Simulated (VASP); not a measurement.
# Bi3F (Fm-3m) in VASP: notebook

Bi3F is run at these levels: PBE; tasks: relaxation of cell and atoms, single point.

Program: VASP 6.6.1. These are calculated values, not measurements. Logs are shortened: lines on timing, memory, paths and dates and some standing lists are left out, and cuts for length are marked.

### 1 The cell of the first run

The structure is cubic, space group Fm-3m (No. 225). The conventional cell has a = 7.776 Å, b = 7.776 Å, c = 7.776 Å, α = 90.00°, β = 90.00°, γ = 90.00°. Bi (site symmetry m-3m) has 8 Bi at 3.37 Å and 6 F at 3.89 Å within 4.4 Å. Bi (site symmetry -43m) has 10 Bi at 3.37 to 3.89 Å and 4 F at 3.37 Å within 4.4 Å. F (site symmetry m-3m) has 14 Bi at 3.37 to 3.89 Å within 4.4 Å.

### 2 Relaxation of cell and atoms, PBE

INCAR reads:

```
SYSTEM = Bi3F
PREC = Accurate
ENCUT = 600
EDIFF = 1E-7
ISMEAR = 0
SIGMA = 0.1
LREAL = .FALSE.
LASPH = .TRUE.
NELM = 120
ALGO = Normal
ISIF = 3
LWAVE = .FALSE.
LCHARG = .FALSE.
GGA = PE
IBRION = 2
NSW = 90
EDIFFG = -0.04
GGA_COMPAT = .FALSE.
NELMIN = 4
```

KPOINTS reads:

```
Automatic mesh
0
G
  4 4 4
  0 0 0
```

POSCAR reads:

```
Bi3F
1.0
    0.0000000000      3.8880775605      3.8880775605
    3.8880775605      0.0000000000      3.8880775605
    3.8880775605      3.8880775605      0.0000000000
Bi F
3 1
Direct
    0.5000000000      0.5000000000      0.5000000000
    0.2500000000      0.2500000000      0.2500000000
    0.7500000000      0.7500000000      0.7500000000
    0.0000000000      0.0000000000      0.0000000000
```

Potentials or basis: VASP PAW PBE potentials, release 64 (Bi_d, F).

Started as:

```
$ cat potpaw_PBE.64/Bi_d/POTCAR potpaw_PBE.64/F/POTCAR > POTCAR
$ mpirun -np 1 vasp_std > vasp.out
```

OUTCAR:

```text
SYSTEM = Bi3F
   PREC = Accurate
   ENCUT = 600
   EDIFF = 1E-7
   ISMEAR = 0
   LREAL = .FALSE.
   LASPH = .TRUE.
   NELM = 120
   ISIF = 3
   GGA = PE
   IBRION = 2
   NSW = 90
   EDIFFG = -0.04
   NELMIN = 4

 ion  position               nearest neighbor table
   1  0.500  0.500  0.500-   2 3.37   2 3.37   2 3.37   3 3.37   3 3.37   3 3.37   3 3.37   2 3.37

   2  0.250  0.250  0.250-   1 3.37   1 3.37   1 3.37   1 3.37   3 3.89   3 3.89   3 3.89   3 3.89
                             3 3.89   3 3.89
   3  0.750  0.750  0.750-   1 3.37   1 3.37   1 3.37   1 3.37   2 3.89   2 3.89   2 3.89   2 3.89
                             2 3.89   2 3.89
   4  0.000  0.000  0.000-

  LATTYP: Found a face centered cubic cell.
 ALAT       =     7.7761551210

  Lattice vectors:

 A1 = (   0.0000000000,   3.8880775605,   3.8880775605)
 A2 = (   3.8880775605,   0.0000000000,   3.8880775605)
 A3 = (   3.8880775605,   3.8880775605,   0.0000000000)

Analysis of symmetry for initial positions (statically):
=====================================================================
 Subroutine PRICEL returns:
 Original cell was already a primitive cell.

 Routine SETGRP: Setting up the symmetry group for a
 face centered cubic supercell.

 Subroutine GETGRP returns: Found 48 space group operations
 (whereof 48 operations were pure point group operations)
 out of a pool of 48 trial point group operations.

The static configuration has the point symmetry O_h .

Analysis of symmetry for dynamics (positions and initial velocities):
=====================================================================
 Subroutine PRICEL returns:
 Original cell was already a primitive cell.

 Routine SETGRP: Setting up the symmetry group for a
 face centered cubic supercell.

 Subroutine GETGRP returns: Found 48 space group operations
 (whereof 48 operations were pure point group operations)
 out of a pool of 48 trial point group operations.

The dynamic configuration has the point symmetry O_h .

 Subroutine INISYM returns: Found 48 space group operations
 (whereof 48 operations are pure point group operations),
 and found     1 'primitive' translations

----------------------------------------------------------------------------------------

                                     Primitive cell

  volume of cell :     117.5533

  direct lattice vectors                    reciprocal lattice vectors
     0.000000000  3.888077561  3.888077561    -0.128598258  0.128598258  0.128598258
     3.888077561  0.000000000  3.888077561     0.128598258 -0.128598258  0.128598258
     3.888077561  3.888077561  0.000000000     0.128598258  0.128598258 -0.128598258

  length of vectors
     5.498572018  5.498572018  5.498572018     0.222738716  0.222738716  0.222738716

  position of ions in fractional coordinates (direct lattice)
     0.500000000  0.500000000  0.500000000
     0.250000000  0.250000000  0.250000000
     0.750000000  0.750000000  0.750000000
     0.000000000  0.000000000  0.000000000

  ion indices of the primitive-cell ions
   primitive index   ion index
                 1           1
                 2           2
                 3           3
                 4           4

----------------------------------------------------------------------------------------

 KPOINTS: Automatic mesh

Automatic generation of k-mesh.
 Grid dimensions read from file:
 generate k-points for:    4    4    4

 Generating k-lattice:

  Cartesian coordinates                     Fractional coordinates (reciprocal lattice)
    -0.032149564  0.032149564  0.032149564     0.250000000  0.000000000  0.000000000
     0.032149564 -0.032149564  0.032149564     0.000000000  0.250000000  0.000000000
     0.032149564  0.032149564 -0.032149564     0.000000000  0.000000000  0.250000000

  Length of vectors
     0.055684679  0.055684679  0.055684679

  Shift w.r.t. Gamma in fractional coordinates (k-lattice)
     0.000000000  0.000000000  0.000000000

 Subroutine IBZKPT returns following result:
 ===========================================

 Found      8 irreducible k-points:

 Following reciprocal coordinates:
            Coordinates               Weight
  0.000000  0.000000  0.000000      1.000000
  0.250000  0.000000  0.000000      8.000000
  0.500000  0.000000  0.000000      4.000000
  0.250000  0.250000  0.000000      6.000000
  0.500000  0.250000  0.000000     24.000000
 -0.250000  0.250000  0.000000     12.000000
  0.500000  0.500000  0.000000      3.000000
 -0.250000  0.500000  0.250000      6.000000
   k-points           NKPTS =      8   k-points in BZ     NKDIM =      8   number of bands    NBANDS=     31
   number of dos      NEDOS =    301   number of ions     NIONS =      4
   total plane-waves  NPLWV = 110592
   dimension x,y,z NGX =    48 NGY =   48 NGZ =   48
   dimension x,y,z NGXF=    96 NGYF=   96 NGZF=   96
   ions per type =               3   1
   NGX,Y,Z   is equivalent  to a cutoff of  14.51, 14.51, 14.51 a.u.
   NGXF,Y,Z  is equivalent  to a cutoff of  29.03, 29.03, 29.03 a.u.
 SYSTEM =  Bi3F
   PREC   = accura    normal or accurate (medium, high low for compatibility)
   ISTART =      0    job   : 0-new  1-cont  2-samecut
   ICHARG =      2    charge: 1-file 2-atom 10-const
   ISPIN  =      1    spin polarized calculation?
   LNONCOLLINEAR =      F non collinear calculations
   LSORBIT =      F    spin-orbit coupling
   LASPH  =      T    aspherical Exc in radial PAW
   ENCUT  =  600.0 eV  44.10 Ry    6.64 a.u.  10.98 10.98 10.98*2*pi/ulx,y,z
   NELM   =    120;   NELMIN=  4; NELMDL= -5     # of ELM steps
   EDIFF  = 0.1E-06   stopping-criterion for ELM
   LREAL  =      F    real-space projection
   EDIFFG = -.4E-01   stopping-criterion for IOM
   NSW    =     90    number of steps for IOM
   IBRION =      2    ionic relax: 0-MD 1-quasi-New 2-CG
   NFREE  =      1    steps in history (QN), initial steepest desc. (CG)
   ISIF   =      3    stress and relaxation
   ISYM   =      2    0-nonsym 1-usesym 2-fastsym
   POTIM  = 0.5000    time-step for ionic-motion
   TEBEG  =    0.0;   TEEND  =   0.0 temperature during run
   PSTRESS=    0.0 pullay stress
   NELECT =      52.0000    total number of electrons
   NUPDOWN=      -1.0000    fix difference up-down
   EMIN   =  10.00;   EMAX   =-10.00  energy-range for DOS
   EFERMI =   0.00;   METHOD = LEGACY
   ISMEAR =     0;   SIGMA  =   0.10  broadening in eV -4-tet -1-fermi 0-gaus
   EFERMI_NEDOS =   21; number of points for ismear=-14 and -15
   IALGO  =     38    algorithm
   IMIX   =      4    mixing-type and parameters
     AMIX     =   0.40;   BMIX     =  1.00
     AMIX_MAG =   1.60;   BMIX_MAG =  1.00
  volume/ion in A,a.u.               =      29.39       198.32
  Fermi-wavevector in a.u.,A,eV,Ry     =   1.247377  2.357201 21.169973  1.555949
  Thomas-Fermi vector in A             =   2.381512
   LORBIT       =      0    0 simple, 1 ext, 2 COOP (PROOUT), +10 PAW based schemes
   GGA     = PE    functional components
   LHFCALC =     F    Hartree Fock is set to
   AEXX    =    0.0000 exact exchange contribution
   IVDW    =     0    specifies the selected vdW correction
   LEPSILON=     F    determine dielectric tensor
   LRPA    =     F    only Hartree local field effects (RPA)
 conjugate gradient relaxation of ions
 non-spin polarized calculation
 Gauss-broadening in eV      SIGMA  =   0.10
  energy-cutoff  :      600.00
  volume of cell :      117.55
 maximum number of plane-waves:      3940
 NGX is ok and might be reduce to    48
   NGX = 21   NGY = 21   NGZ = 21

--------------------------------------- Ionic step        1  -------------------------------------------

 number of electron      52.0000009 magnetization

 Free energy of the ion-electron system (eV)
  ---------------------------------------------------
  ext. energy  EPLUGINS =         0.00000000
  ---------------------------------------------------
  free energy    TOTEN  =       -15.03034118 eV

  energy without entropy =      -15.00136009  energy(sigma->0) =      -15.01585063

 E-fermi :   5.3985     XC(G=0):  -9.5570

 val. band max:        5.3886559886   @ k =   0.5000   0.2500   0.0000
 cond. band min:       5.4997791937   @ k =  -0.2500   0.2500   0.0000
 fundamental gap:      0.1111232051
 Fermi energy:         5.3984796406

 k-point     1 :       0.0000    0.0000    0.0000
  band No.  band energies     occupation
      1     -17.6819      2.00000
      2     -17.6819      2.00000
      3     -17.6523      2.00000
      4     -17.6523      2.00000
      5     -17.6523      2.00000
      6     -17.6478      2.00000
[... 321 lines left out ...]
 POSITION                                       TOTAL-FORCE (eV/Angst)
 -----------------------------------------------------------------------------------
      3.72621      3.72621      3.72621         0.000000      0.000000     -0.000000
      1.86311      1.86311      1.86311         0.000000      0.000000     -0.000000
      5.58932      5.58932      5.58932        -0.000000     -0.000000      0.000000
      3.72621      3.72621     -0.00000         0.000000      0.000000     -0.000000
 -----------------------------------------------------------------------------------
    total drift:                               -0.000000      0.000000      0.000000

  FREE ENERGIE OF THE ION-ELECTRON SYSTEM (eV)
  ---------------------------------------------------
  free  energy   TOTEN  =       -15.2180568456 eV

  energy  without entropy=      -15.1943267916  energy(sigma->0) =      -15.20619182

--------------------------------------- Ionic step        3  -------------------------------------------

 number of electron      52.0000001 magnetization

 Free energy of the ion-electron system (eV)
  ---------------------------------------------------
  ext. energy  EPLUGINS =         0.00000000
  ---------------------------------------------------
  free energy    TOTEN  =       -15.22565311 eV

  energy without entropy =      -15.20153893  energy(sigma->0) =      -15.21359602

 E-fermi :   6.7141     XC(G=0): -10.0674

 val. band max:        6.7099270379   @ k =   0.5000   0.2500   0.0000
 cond. band min:       6.8348871838   @ k =  -0.2500   0.2500   0.0000
 fundamental gap:      0.1249601458
 Fermi energy:         6.7141392687

 k-point     1 :       0.0000    0.0000    0.0000
  band No.  band energies     occupation
      1     -16.4911      2.00000
      2     -16.4911      2.00000
      3     -16.4640      2.00000
      4     -16.4640      2.00000
      5     -16.4640      2.00000
      6     -16.4303      2.00000
[... 283 lines left out ...]
 POSITION                                       TOTAL-FORCE (eV/Angst)
 -----------------------------------------------------------------------------------
      3.75082      3.75082      3.75082        -0.000000     -0.000000     -0.000000
      1.87541      1.87541      1.87541        -0.000000     -0.000000     -0.000000
      5.62624      5.62624      5.62624         0.000000      0.000000      0.000000
      0.00000      0.00000      0.00000        -0.000000     -0.000000     -0.000000
 -----------------------------------------------------------------------------------
    total drift:                               -0.000000     -0.000000      0.000000

  FREE ENERGIE OF THE ION-ELECTRON SYSTEM (eV)
  ---------------------------------------------------
  free  energy   TOTEN  =       -15.2256531058 eV

  energy  without entropy=      -15.2015389275  energy(sigma->0) =      -15.21359602

 reached required accuracy - stopping structural energy minimisation
```

Run time: 1.8 min. Hardware: 1 thread of Intel Xeon 6975P-C (Granite Rapids), shared host; peak memory 0.33 GiB.

Results:

* Free energy: -15.2257 eV
* Relaxed volume: 26.38 Å³/atom
* Relaxed cell: a = 5.304 Å, b = 5.304 Å, c = 5.304 Å, α = 60.00°, β = 60.00°, γ = 60.00°
* Space group after relaxing (to 0.1 Å): Fm-3m (No. 225)
* Energy gained by relaxing: 48.8 meV/atom
* Ionic steps: 3
* Pressure after relaxing: 0.0 GPa
* Band gap on the k mesh: zero (bands 26 and 27 overlap by 2.75 eV)

The path:
```tsv
step	energy change (eV)	largest force (eV/Å)	pressure (GPa)	volume (Å³)
1	0.0000	0.0000	-4.70	117.55
2	-0.1877	0.0000	1.18	103.47
3	-0.1953	0.0000	0.01	105.54
```

Final structure:
```yaml
crystal:
  lattice:
    - [0.00000, 3.75082, 3.75082]
    - [3.75082, 0.00000, 3.75082]
    - [3.75082, 3.75082, 0.00000]
  atoms:
    - { symbol: Bi, position: [0.50000, 0.50000, 0.50000] }
    - { symbol: Bi, position: [0.25000, 0.25000, 0.25000] }
    - { symbol: Bi, position: [0.75000, 0.75000, 0.75000] }
    - { symbol: F, position: [0.00000, 0.00000, 0.00000] }
```

Caveat: spin-orbit coupling is left out, which moves the levels of the heavy elements.

### 3 Single point, PBE

This run uses another cell than the first one, of 26.50 Å³/atom.

INCAR reads:

```
PREC = Accurate ; ENCUT = 600
EDIFF = 1E-6 ; ISMEAR = 0
SIGMA = 0.1 ; LREAL = F
LASPH = T ; NELM = 120
ALGO = Normal ; ISIF = 2
LWAVE = F ; LCHARG = F
GGA = PE ; NBANDS = 34
GGA_COMPAT = F
```

KPOINTS reads:

```
regular mesh
0
Gamma
  10 10 10
```

POSCAR reads:

```
Bi3F
1.0
    0.0000000000      3.7560782267      3.7560782267
    3.7560782267      0.0000000000      3.7560782267
    3.7560782267      3.7560782267      0.0000000000
Bi F
3 1
Direct
    0.5000000000      0.5000000000      0.5000000000
    0.2500000000      0.2500000000      0.2500000000
    0.7500000000      0.7500000000      0.7500000000
    0.0000000000      0.0000000000      0.0000000000
```

Potentials or basis: VASP PAW PBE potentials, release 64 (Bi_d, F).

Started as:

```
$ cat potpaw_PBE.64/Bi_d/POTCAR potpaw_PBE.64/F/POTCAR > POTCAR
$ mpirun -np 1 vasp_std > vasp.out
```

Run time: 1.8 min. Hardware: 1 thread of Intel Xeon 6975P-C (Granite Rapids), shared host; peak memory 0.34 GiB.

It converged, with:

```yaml
Free_energy: -15.1609 eV
Pressure: -0.1 GPa
Band_gap_on_the_k_mesh: zero (bands 26 and 27 overlap by 2.74 eV)
```

Levels at points of the mesh, in eV from the Fermi level:
```
           k point  band 23  band 24  band 25  band 26  band 27  band 28  band 29  band 30
(0.00, 0.00, 0.00)    -1.92    -1.92    -1.92    -1.86    -1.86    -1.86     3.15     3.15
(0.50, 0.00, 0.00)    -3.09    -2.82    -2.05    -0.27    -0.27     1.24     3.02     3.02
(0.50, 0.50, 0.00)    -2.15    -2.15    -1.60     0.88     1.82     1.82     2.69     3.67
```

Caveat: spin-orbit coupling is left out, which moves the levels of the heavy elements.
